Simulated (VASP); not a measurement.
**HfC: electric field gradients with LDA**

HfC:

```
CELL_PARAMETERS angstrom
0.00000 2.36258 2.36258
2.36258 0.00000 2.36258
2.36258 2.36258 0.00000
ATOMIC_POSITIONS crystal
Hf 0.00000 0.00000 0.00000
C 0.50000 0.50000 0.50000
```

```yaml
Program: VASP 6.6.1
Task: electric field gradients
Functional: LDA
Potentials_or_basis: VASP PAW LDA potentials, release 64 (Hf_pv, C)
Cutoff: 520 eV
k_mesh: 14 × 14 × 14
Occupations: fermi-dirac, width 0.05 eV
Spin: no spin polarisation
Dipole_correction: no
Further_INCAR_settings: ALGO = Normal; EDIFF = 1e-08; NBANDS = 14
```

The pressure is -21.1 GPa and the band gap on the k mesh is zero (bands 7 and 8 overlap by 1.40 eV). The largest electric field gradient by atom is under 0.05 V/Å² on every atom.

Levels at points of the mesh, in eV from the Fermi level:
```csv
k point,band 5,band 6,band 7,band 8,band 9,band 10
"(0.00, 0.00, 0.00)",1.03,1.03,1.03,1.31,1.31,1.31
"(0.50, 0.00, 0.00)",-5.88,-2.80,-2.80,4.96,4.96,5.42
"(0.50, 0.50, 0.00)",-2.50,-1.64,-0.06,-0.06,5.00,6.27
```

Wall time 21 s on 1 thread of Intel Xeon 8481C, on a shared host, peak memory 0.17 GiB.

Caveat: the cell stands under tension; spin-orbit coupling is left out, which moves the levels of the heavy elements.
